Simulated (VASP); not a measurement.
# BiO (R3m) in VASP: notebook

Runs on BiO. Level: LDA. Tasks: single point.

All numbers are computed with VASP 6.6.1; they aren't measurements. Logs are shortened: lines on timing, memory, paths and dates and some standing lists are left out, and cuts for length are marked.

### Step 1. The cell of the first run

The structure is trigonal, space group R3m (No. 160). The conventional cell has a = 3.946 Å, b = 3.946 Å, c = 9.240 Å, α = 90.00°, β = 90.00°, γ = 120.00°. Within 3.1 Å of Bi (site symmetry 3m) lie 4 O at 2.38 to 2.41 Å. O (site symmetry 3m) has 4 Bi at 2.38 to 2.41 Å within 3.1 Å.

### Step 2. Single point, LDA (volume scaled by 0.96)

Input file INCAR:

```
PREC     = Accurate       # precision mode
ENCUT    = 600            # plane-wave cutoff, eV
EDIFF    = 1E-6           # SCF threshold, eV
ISMEAR   = -1             # smearing method
SIGMA    = 0.05           # smearing width, eV
LREAL    = F              # projectors in reciprocal space
LASPH    = T              # aspherical terms in the spheres
NELM     = 120            # most SCF steps
ALGO     = Normal         # electronic algorithm
ISIF     = 2              # what is computed and relaxed
LWAVE    = F              # write WAVECAR
LCHARG   = F              # write CHGCAR
NBANDS   = 18             # bands
GGA_COMPAT= F
```

Input file KPOINTS:

```
regular mesh
0
Gamma
  8 8 8
```

Input file POSCAR:

```
BiO
1.0
    1.9728695734      1.1390367793      3.0801298838
   -1.9728695734      1.1390367793      3.0801298838
    0.0000000000     -2.2780735586      3.0801298838
Bi O
1 1
Direct
    0.0072720000      0.0072720000      0.0072720000
    0.2677280000      0.2677280000      0.2677280000
```

Potentials or basis: VASP PAW LDA potentials, release 64 (Bi_d, O).

On the command line:

```sh
cat potpaw_LDA.64/Bi_d/POTCAR potpaw_LDA.64/O/POTCAR > POTCAR
mpirun -np 1 vasp_std > vasp.out
```

OUTCAR:

```text
PREC = Accurate
   ENCUT = 600
   EDIFF = 1E-6
   ISMEAR = -1
   LREAL = F
   LASPH = T
   NELM = 120
   ISIF = 2

 ion  position               nearest neighbor table
   1  0.007  0.007  0.007-   2 2.38   2 2.38   2 2.38   2 2.41
   2  0.268  0.268  0.268-   1 2.38   1 2.38   1 2.38   1 2.41

  LATTYP: Found a trigonal (rhomboedric) cell.
 ALAT       =     3.8310337038
 COS(alpha) =     0.4696106438

  Lattice vectors:

 A1 = (   1.9728695734,   1.1390367793,   3.0801298838)
 A2 = (  -1.9728695734,   1.1390367793,   3.0801298838)
 A3 = (   0.0000000000,  -2.2780735586,   3.0801298838)

Analysis of symmetry for initial positions (statically):
=====================================================================
 Subroutine PRICEL returns:
 Original cell was already a primitive cell.

 Routine SETGRP: Setting up the symmetry group for a
 trigonal (rhombohedral) supercell.

 Subroutine GETGRP returns: Found  6 space group operations
 (whereof  6 operations were pure point group operations)
 out of a pool of 12 trial point group operations.

The static configuration has the point symmetry C_3v.

Analysis of symmetry for dynamics (positions and initial velocities):
=====================================================================
 Subroutine PRICEL returns:
 Original cell was already a primitive cell.

 Routine SETGRP: Setting up the symmetry group for a
 trigonal (rhombohedral) supercell.

 Subroutine GETGRP returns: Found  6 space group operations
 (whereof  6 operations were pure point group operations)
 out of a pool of 12 trial point group operations.

The dynamic configuration has the point symmetry C_3v.

 Subroutine INISYM returns: Found  6 space group operations
 (whereof  6 operations are pure point group operations),
 and found     1 'primitive' translations

----------------------------------------------------------------------------------------

                                     Primitive cell

  volume of cell :      41.5295

  direct lattice vectors                    reciprocal lattice vectors
     1.972869573  1.139036779  3.080129884     0.253437940  0.146322463  0.108220545
    -1.972869573  1.139036779  3.080129884    -0.253437940  0.146322463  0.108220545
     0.000000000 -2.278073559  3.080129884     0.000000000 -0.292644925  0.108220545

  length of vectors
     3.831033704  3.831033704  3.831033704     0.312014004  0.312014004  0.312014004

  position of ions in fractional coordinates (direct lattice)
     0.007272000  0.007272000  0.007272000
     0.267728000  0.267728000  0.267728000

  ion indices of the primitive-cell ions
   primitive index   ion index
                 1           1
                 2           2

----------------------------------------------------------------------------------------

 KPOINTS: regular mesh

Automatic generation of k-mesh.
 Grid dimensions read from file:
 generate k-points for:    8    8    8

 Generating k-lattice:

  Cartesian coordinates                     Fractional coordinates (reciprocal lattice)
     0.031679742  0.018290308  0.013527568     0.125000000  0.000000000  0.000000000
    -0.031679742  0.018290308  0.013527568     0.000000000  0.125000000  0.000000000
     0.000000000 -0.036580616  0.013527568     0.000000000  0.000000000  0.125000000

  Length of vectors
     0.039001750  0.039001750  0.039001750

  Shift w.r.t. Gamma in fractional coordinates (k-lattice)
     0.000000000  0.000000000  0.000000000

 Subroutine IBZKPT returns following result:
 ===========================================

 Found     65 irreducible k-points:

 Following reciprocal coordinates:
            Coordinates               Weight
  0.000000  0.000000  0.000000      1.000000
  0.125000  0.000000 -0.000000      6.000000
  0.250000  0.000000 -0.000000      6.000000
  0.375000  0.000000 -0.000000      6.000000
  0.500000  0.000000 -0.000000      3.000000
  0.125000  0.125000  0.000000      6.000000
[... 16 lines left out ...]
  0.250000  0.125000  0.125000      6.000000
  0.375000  0.125000  0.125000      6.000000
 [... further k-points ...]
   k-points           NKPTS =     65   k-points in BZ     NKDIM =     65   number of bands    NBANDS=     18
   number of dos      NEDOS =    301   number of ions     NIONS =      2
   total plane-waves  NPLWV =  32768
   dimension x,y,z NGX =    32 NGY =   32 NGZ =   32
   dimension x,y,z NGXF=    64 NGYF=   64 NGZF=   64
   ions per type =               1   1
   NGX,Y,Z   is equivalent  to a cutoff of  13.89, 13.89, 13.89 a.u.
   NGXF,Y,Z  is equivalent  to a cutoff of  27.77, 27.77, 27.77 a.u.
 SYSTEM =  unknown system
   PREC   = accura    normal or accurate (medium, high low for compatibility)
   ISTART =      0    job   : 0-new  1-cont  2-samecut
   ICHARG =      2    charge: 1-file 2-atom 10-const
   ISPIN  =      1    spin polarized calculation?
   LNONCOLLINEAR =      F non collinear calculations
   LSORBIT =      F    spin-orbit coupling
   LASPH  =      T    aspherical Exc in radial PAW
   ENCUT  =  600.0 eV  44.10 Ry    6.64 a.u.   7.65  7.65  7.65*2*pi/ulx,y,z
   NELM   =    120;   NELMIN=  2; NELMDL= -5     # of ELM steps
   EDIFF  = 0.1E-05   stopping-criterion for ELM
   LREAL  =      F    real-space projection
   EDIFFG = 0.1E-04   stopping-criterion for IOM
   NSW    =      0    number of steps for IOM
   IBRION =     -1    ionic relax: 0-MD 1-quasi-New 2-CG
   NFREE  =      0    steps in history (QN), initial steepest desc. (CG)
   ISIF   =      2    stress and relaxation
   ISYM   =      2    0-nonsym 1-usesym 2-fastsym
   POTIM  = 0.5000    time-step for ionic-motion
   TEBEG  =    0.0;   TEEND  =   0.0 temperature during run
   PSTRESS=    0.0 pullay stress
   NELECT =      21.0000    total number of electrons
   NUPDOWN=      -1.0000    fix difference up-down
   EMIN   =  10.00;   EMAX   =-10.00  energy-range for DOS
   EFERMI =   0.00;   METHOD = LEGACY
   ISMEAR =    -1;   SIGMA  =   0.05  broadening in eV -4-tet -1-fermi 0-gaus
   EFERMI_NEDOS =   21; number of points for ismear=-14 and -15
   IALGO  =     38    algorithm
   IMIX   =      4    mixing-type and parameters
     AMIX     =   0.40;   BMIX     =  1.00
     AMIX_MAG =   1.60;   BMIX_MAG =  1.00
  volume/ion in A,a.u.               =      20.76       140.13
  Fermi-wavevector in a.u.,A,eV,Ry     =   1.304255  2.464684 23.144608  1.701081
  Thomas-Fermi vector in A             =   2.435203
   LORBIT       =      0    0 simple, 1 ext, 2 COOP (PROOUT), +10 PAW based schemes
   GGA     = CA    functional components
   LHFCALC =     F    Hartree Fock is set to
   AEXX    =    0.0000 exact exchange contribution
   IVDW    =     0    specifies the selected vdW correction
   LEPSILON=     F    determine dielectric tensor
   LRPA    =     F    only Hartree local field effects (RPA)
 non-spin polarized calculation
  energy-cutoff  :      600.00
  volume of cell :       41.53
 maximum number of plane-waves:      1399
   NGX = 15   NGY = 15   NGZ = 15

 number of electron      21.0000006 magnetization

 Free energy of the ion-electron system (eV)
  ---------------------------------------------------
  ext. energy  EPLUGINS =         0.00000000
  ---------------------------------------------------
  free energy    TOTEN  =       -11.32100938 eV

  energy without entropy =      -11.31011469  energy(sigma->0) =      -11.31556203

 E-fermi :   6.8779     XC(G=0): -10.3447

 val. band max:        6.8285336694   @ k =   0.5000   0.3750   0.2500
 cond. band min:       6.9215879160   @ k =  -0.2500   0.5000   0.2500
 fundamental gap:      0.0930542466
 Fermi energy:         6.8779467730

 k-point     1 :       0.0000    0.0000    0.0000
  band No.  band energies     occupation
      1     -16.9367      2.00000
      2     -16.9367      2.00000
      3     -16.9173      2.00000
      4     -16.8806      2.00000
      5     -16.8806      2.00000
      6     -12.8394      2.00000
[... 10 lines left out ...]
     17      17.2821      0.00000
     18      18.8999      0.00000

 k-point     2 :       0.1250    0.0000   -0.0000
  band No.  band energies     occupation
      1     -16.9476      2.00000
      2     -16.9319      2.00000
      3     -16.9132      2.00000
      4     -16.8806      2.00000
      5     -16.8796      2.00000
      6     -12.7330      2.00000
[... 10 lines left out ...]
     17      16.8412      0.00000
     18      19.7014      0.00000

 k-point     3 :       0.2500    0.0000   -0.0000
  band No.  band energies     occupation
      1     -16.9757      2.00000
      2     -16.9238      2.00000
      3     -16.9076      2.00000
      4     -16.8772      2.00000
      5     -16.8707      2.00000
      6     -12.4576      2.00000
[... 10 lines left out ...]
     17      17.1078      0.00000
     18      20.6066      0.00000

 k-point     4 :       0.3750    0.0000   -0.0000
  band No.  band energies     occupation
      1     -17.0040      2.00000
      2     -16.9214      2.00000
      3     -16.9083      2.00000
      4     -16.8680      2.00000
      5     -16.8548      2.00000
      6     -12.1495      2.00000
[... 10 lines left out ...]
     17      17.5423      0.00000
     18      20.7576      0.00000

 k-point     5 :       0.5000    0.0000   -0.0000
  band No.  band energies     occupation
      1     -17.0156      2.00000
      2     -16.9217      2.00000
      3     -16.9094      2.00000
      4     -16.8629      2.00000
      5     -16.8473      2.00000
      6     -12.0097      2.00000
[... 10 lines left out ...]
     17      17.3892      0.00000
     18      20.6082      0.00000

 k-point     6 :       0.1250    0.1250    0.0000
  band No.  band energies     occupation
      1     -16.9555      2.00000
      2     -16.9249      2.00000
      3     -16.9113      2.00000
      4     -16.8849      2.00000
      5     -16.8767      2.00000
      6     -12.6955      2.00000
[... 307 lines left out ...]
 k-point    21 :       0.5000    0.5000    0.0000
  band No.  band energies     occupation
      1     -17.0796      2.00000
      2     -16.9140      2.00000
      3     -16.8617      2.00000
      4     -16.8488      2.00000
      5     -16.8464      2.00000
      6     -11.7324      2.00000
[... 10 lines left out ...]
     17      21.0037      0.00000
     18      21.1668      0.00000

 k-point    22 :       0.1250    0.1250    0.1250
  band No.  band energies     occupation
      1     -16.9330      2.00000
      2     -16.9300      2.00000
      3     -16.9300      2.00000
      4     -16.8805      2.00000
      5     -16.8805      2.00000
      6     -12.7256      2.00000
[... 10 lines left out ...]
     17      16.4182      0.00000
     18      19.7055      0.00000

 k-point    23 :       0.2500    0.1250    0.1250
  band No.  band energies     occupation
      1     -16.9611      2.00000
      2     -16.9241      2.00000
      3     -16.9129      2.00000
      4     -16.8846      2.00000
      5     -16.8729      2.00000
      6     -12.5590      2.00000
[... 10 lines left out ...]
     17      18.4206      0.00000
     18      19.6453      0.00000

 k-point    24 :       0.3750    0.1250    0.1250
  band No.  band energies     occupation
      1     -16.9915      2.00000
      2     -16.9145      2.00000
      3     -16.9077      2.00000
      4     -16.8826      2.00000
      5     -16.8606      2.00000
      6     -12.2688      2.00000
[... 10 lines left out ...]
     17      18.8897      0.00000
     18      20.6335      0.00000

 [... further k-points ...]
[... 5 lines left out ...]
  --------------------------------------------------------------------------------------
  -------------------------------------------------------------------------------------
  Total       -0.4317741     -0.4317741     -0.4610151      0.0000000     -0.0000000      0.0000000
  in kB      -16.6575360    -16.6575360    -17.7856349      0.0000000     -0.0000000      0.0000000
  external PRESSURE =     -17.0335689 kB  Pullay stress =       0.0000000 kB

 VOLUME and BASIS-vectors are now :
 -----------------------------------------------------------------------------
  energy-cutoff  :      600.00
  volume of cell :       41.53
      direct lattice vectors                 reciprocal lattice vectors
     1.972869573  1.139036779  3.080129884     0.253437940  0.146322463  0.108220545
    -1.972869573  1.139036779  3.080129884    -0.253437940  0.146322463  0.108220545
     0.000000000 -2.278073559  3.080129884     0.000000000 -0.292644925  0.108220545

 POSITION                                       TOTAL-FORCE (eV/Angst)
 -----------------------------------------------------------------------------------
      0.00000      0.00000      0.06720         0.000000     -0.000000      0.025095
      0.00000      0.00000      2.47391         0.000000      0.000000     -0.025095
 -----------------------------------------------------------------------------------
    total drift:                               -0.000000      0.000000      0.000389

  FREE ENERGIE OF THE ION-ELECTRON SYSTEM (eV)
  ---------------------------------------------------
  free  energy   TOTEN  =       -11.3210093782 eV

  energy  without entropy=      -11.3101146887  energy(sigma->0) =      -11.31556203
```

Run time: 61 s. Hardware: 1 thread of Intel Xeon 8259CL, shared host; peak memory 0.19 GiB.

Results:

| Property | Result |
| --- | --- |
| Free energy | -11.3210 eV |
| Pressure | -1.7 GPa |
| Largest force | 0.025 eV/Å |

Forces on the atoms (eV/Å):
```
Bi   0.000  0.000  0.025
O    0.000  0.000 -0.025
```

Levels at points of the mesh, in eV from the Fermi level:
```
           k point  band 7  band 8  band 9  band 10  band 11  band 12  band 13  band 14
(0.00, 0.00, 0.00)  -10.24   -4.57   -4.57    -4.31     2.11     2.11     2.45     5.53
(0.50, 0.00, 0.00)  -11.65   -5.13   -4.85    -4.75     0.19     2.55     2.87     6.68
(0.50, 0.50, 0.00)  -11.70   -6.04   -5.74    -2.80    -2.05     3.28     3.28     4.45
(0.50, 0.50, 0.50)  -11.22   -5.30   -5.13    -5.13     0.42     2.32     2.32     6.36
```

Caveat: spin-orbit coupling is left out, which moves the levels of the heavy elements; an odd number of electrons without spin polarisation forces a metal; a magnetic or distorted state may lie lower.

### Step 3. Single point, LDA (volume scaled by 1.06)

Input file INCAR:

```
PREC     = Accurate       # precision mode
ENCUT    = 600            # plane-wave cutoff, eV
EDIFF    = 1E-6           # SCF threshold, eV
ISMEAR   = -1             # smearing method
SIGMA    = 0.05           # smearing width, eV
LREAL    = False          # projectors in reciprocal space
LASPH    = True           # aspherical terms in the spheres
NELM     = 120            # most SCF steps
ALGO     = Normal         # electronic algorithm
ISIF     = 2              # what is computed and relaxed
LWAVE    = False          # write WAVECAR
LCHARG   = True           # write CHGCAR
GGA      = CA             # functional
LELF     = True           # ELF
LVHAR    = True         
NBANDS   = 18             # bands
GGA_COMPAT= False
```

Input file KPOINTS:

```
Automatic mesh
0
Gamma
  8 8 8
```

Input file POSCAR:

```
BiO
1.0
    2.0391221977      1.1772877498      3.1835663657
   -2.0391221977      1.1772877498      3.1835663657
    0.0000000000     -2.3545754995      3.1835663657
Bi O
1 1
Direct
    0.0072720000      0.0072720000      0.0072720000
    0.2677280000      0.2677280000      0.2677280000
```

Potentials or basis: VASP PAW LDA potentials, release 64 (Bi_d, O).

On the command line:

```sh
cat potpaw_LDA.64/Bi_d/POTCAR potpaw_LDA.64/O/POTCAR > POTCAR
mpirun -np 1 vasp_std > vasp.out
```

OUTCAR:

```text
PREC = Accurate
   ENCUT = 600
   EDIFF = 1E-6
   ISMEAR = -1
   LREAL = False
   LASPH = True
   NELM = 120
   ISIF = 2
   GGA = CA

 ion  position               nearest neighbor table
   1  0.007  0.007  0.007-   2 2.46   2 2.46   2 2.46   2 2.49
   2  0.268  0.268  0.268-   1 2.46   1 2.46   1 2.46   1 2.49

  LATTYP: Found a trigonal (rhomboedric) cell.
 ALAT       =     3.9596869305
 COS(alpha) =     0.4696106438

  Lattice vectors:

 A1 = (   2.0391221977,   1.1772877498,   3.1835663657)
[... 189 lines left out ...]
      5     -18.0171      2.00000
      6     -13.2531      2.00000
[... 481 lines left out ...]
      5     -18.0008      2.00000
      6     -12.8230      2.00000
[... 10 lines left out ...]
     17      17.1073      0.00000
     18      18.7910      0.00000

 [... further k-points ...]
[... 5 lines left out ...]
  --------------------------------------------------------------------------------------
  -------------------------------------------------------------------------------------
  Total       -2.5266004     -2.5266004     -2.3154525      0.0000000     -0.0000000      0.0000000
  in kB      -88.2787369    -88.2787369    -80.9012873      0.0000000     -0.0000000      0.0000000
  external PRESSURE =     -85.8195871 kB  Pullay stress =       0.0000000 kB

 VOLUME and BASIS-vectors are now :
 -----------------------------------------------------------------------------
  energy-cutoff  :      600.00
  volume of cell :       45.86
      direct lattice vectors                 reciprocal lattice vectors
     2.039122198  1.177287750  3.183566366     0.245203549  0.141568335  0.104704377
    -2.039122198  1.177287750  3.183566366    -0.245203549  0.141568335  0.104704377
     0.000000000 -2.354575500  3.183566366     0.000000000 -0.283136670  0.104704377

 POSITION                                       TOTAL-FORCE (eV/Angst)
 -----------------------------------------------------------------------------------
      0.00000      0.00000      0.06945         0.000000      0.000000      0.066108
      0.00000      0.00000      2.55699         0.000000     -0.000000     -0.066108
 -----------------------------------------------------------------------------------
    total drift:                               -0.000000     -0.000000      0.000149

  FREE ENERGIE OF THE ION-ELECTRON SYSTEM (eV)
  ---------------------------------------------------
  free  energy   TOTEN  =       -11.1782690895 eV

  energy  without entropy=      -11.1670515543  energy(sigma->0) =      -11.17266032
```

Run time: 61 s. Hardware: 1 thread of Intel Xeon 8259CL, shared host; peak memory 0.19 GiB.

Results:

* Free energy: -11.1783 eV
* Pressure: -8.6 GPa
* Largest force: 0.066 eV/Å

Forces on the atoms (eV/Å):
```
Bi   0.000  0.000  0.066
O    0.000  0.000 -0.066
```

Stress tensor (GPa, compression positive):
```
-8.83  0.00  0.00
 0.00 -8.83  0.00
 0.00  0.00 -8.09
```

Levels at points of the mesh, in eV from the Fermi level:
```
           k point  band 7  band 8  band 9  band 10  band 11  band 12  band 13  band 14
(0.00, 0.00, 0.00)  -10.33   -4.13   -4.13    -3.88     1.87     1.87     2.13     5.09
(0.50, 0.00, 0.00)  -11.34   -4.63   -4.52    -4.34     0.19     2.26     2.56     6.51
(0.50, 0.50, 0.00)  -11.41   -5.43   -5.16    -2.70    -1.88     2.91     2.92     4.50
(0.50, 0.50, 0.50)  -10.99   -4.97   -4.64    -4.64     0.39     2.08     2.08     6.24
```

Caveat: spin-orbit coupling is left out, which moves the levels of the heavy elements; an odd number of electrons without spin polarisation forces a metal; a magnetic or distorted state may lie lower.
